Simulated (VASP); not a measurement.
# BaPPt: single point with LDA

BaPPt:

```
CELL_PARAMETERS angstrom
6.45359 0.00000 0.00000
0.00000 6.45359 0.00000
0.00000 0.00000 6.45359
ATOMIC_POSITIONS crystal
Ba 0.63848 0.36152 0.86152
Ba 0.36152 0.86152 0.63848
Ba 0.13848 0.13848 0.13848
Ba 0.86152 0.63848 0.36152
P 0.58351 0.91649 0.08351
P 0.08351 0.58351 0.91649
P 0.91649 0.08351 0.58351
P 0.41649 0.41649 0.41649
Pt 0.15092 0.34908 0.65092
Pt 0.65092 0.15092 0.34908
Pt 0.84908 0.84908 0.84908
Pt 0.34908 0.65092 0.15092
```

```
Program             : VASP 6.6.1
Task                : single point
Functional          : LDA
Potentials or basis : VASP PAW LDA potentials, release 64 (Ba_sv, P, Pt_sv_GW)
Cutoff              : 570 eV
k mesh              : 6 × 6 × 6
Occupations         : gaussian, width 0.1 eV
Spin                : no spin polarisation
```

The pressure is 0.8 GPa and the largest force is 0.028 eV/Å. The band gap on the k mesh is zero (bands 66 and 67 overlap by 0.61 eV).

Forces on the atoms (eV/Å):
```
Ba   0.016 -0.016 -0.016
Ba  -0.016 -0.016  0.016
Ba   0.016  0.016  0.016
Ba  -0.016  0.016 -0.016
P   -0.001  0.001 -0.001
P   -0.001 -0.001  0.001
P    0.001 -0.001 -0.001
P    0.001  0.001  0.001
Pt   0.008 -0.008  0.008
Pt   0.008  0.008 -0.008
Pt  -0.008 -0.008 -0.008
Pt  -0.008  0.008  0.008
```

Levels at points of the mesh, in eV from the Fermi level:
| k point | band 64 | band 65 | band 66 | band 67 | band 68 | band 69 |
| --- | --- | --- | --- | --- | --- | --- |
| (0.00, 0.00, 0.00) | -1.17 | -1.17 | -0.17 | -0.17 | -0.17 | 1.61 |
| (0.50, 0.00, 0.00) | -1.77 | -0.48 | -0.48 | 0.69 | 0.69 | 0.79 |
| (0.50, 0.50, 0.00) | -1.51 | -0.22 | -0.22 | 0.93 | 0.93 | 1.34 |
| (0.50, 0.50, 0.50) | -0.58 | -0.54 | -0.54 | -0.54 | -0.54 | 1.35 |

Wall time 10 min on 1 thread of Intel(R) Xeon(R) Platinum 8259CL CPU @ 2.50GHz (Skylake/Cascade Lake), with other jobs on the host, peak memory 0.57 GiB.

Caveat: spin-orbit coupling is left out, which moves the levels of the heavy elements.
